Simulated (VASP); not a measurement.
Input of a VASP 6.6.1 run:

Contents of INCAR:

```
SYSTEM = Sn2Te3Se
PREC     = Accurate       ! precision mode
ENCUT    = 520            ! plane-wave cutoff, eV
EDIFF    = 1E-7           ! SCF threshold, eV
ISMEAR   = 0              ! smearing method
SIGMA    = 0.1            ! smearing width, eV
LREAL    = .FALSE.        ! projectors in reciprocal space
LASPH    = .TRUE.         ! aspherical terms in the spheres
NELM     = 60             ! most SCF steps
ALGO     = Normal         ! electronic algorithm
ISIF     = 2              ! what is computed and relaxed
LWAVE    = .FALSE.        ! write WAVECAR
LCHARG   = .FALSE.        ! write CHGCAR
GGA      = PE             ! functional
NBANDS   = 35             ! bands
```

The input KPOINTS:

```
Automatic mesh
0
G
  12 12 4
  0 0 0
```

Contents of POSCAR:

```
Sn2Te3Se
1.0
    4.4256030305     -0.0000000028      0.0000000000
   -2.2128015128      3.8326846529      0.0000000000
    0.0000000000      0.0000000000     10.7022434186
Sn Te Se
2 3 1
Direct
    0.3333333333      0.6666666667      0.6780513819
    0.6666666667      0.3333333333      0.3219486181
    0.0000000000      0.0000000000      0.5000000000
    0.3333333333      0.6666666667      0.1655869119
    0.6666666667      0.3333333333      0.8344130881
    0.0000000000      0.0000000000      0.0000000000
```

Potentials or basis: VASP PAW PBE potentials, release 64 (Sn_d, Te, Se).

The run is started by

```sh
$ cat potpaw_PBE.64/Sn_d/POTCAR potpaw_PBE.64/Te/POTCAR potpaw_PBE.64/Se/POTCAR > POTCAR
$ mpirun -np 1 vasp_std > vasp.out
```

Predict the pressure.

0.0 GPa.

Predict the largest force.

0.008 eV/Å.

Estimate the band gap on the k mesh.

zero (bands 26 and 27 overlap by 1.07 eV).

Forces in eV/Å, atoms in the order of the input:
```
Sn   0.000  0.000 -0.005
Sn   0.000  0.000  0.005
Te   0.000  0.000  0.000
Te   0.000  0.000 -0.008
Te   0.000  0.000  0.008
Se   0.000  0.000  0.000
```

Caveat: spin-orbit coupling is left out, which moves the levels of the heavy elements.

Time and hardware: the PBE single point behind this (6 atoms in its input) needed 4.1 min on one MPI rank of AMD EPYC 9R45 (Zen 5). The host was shared with other jobs, which can slow a run.
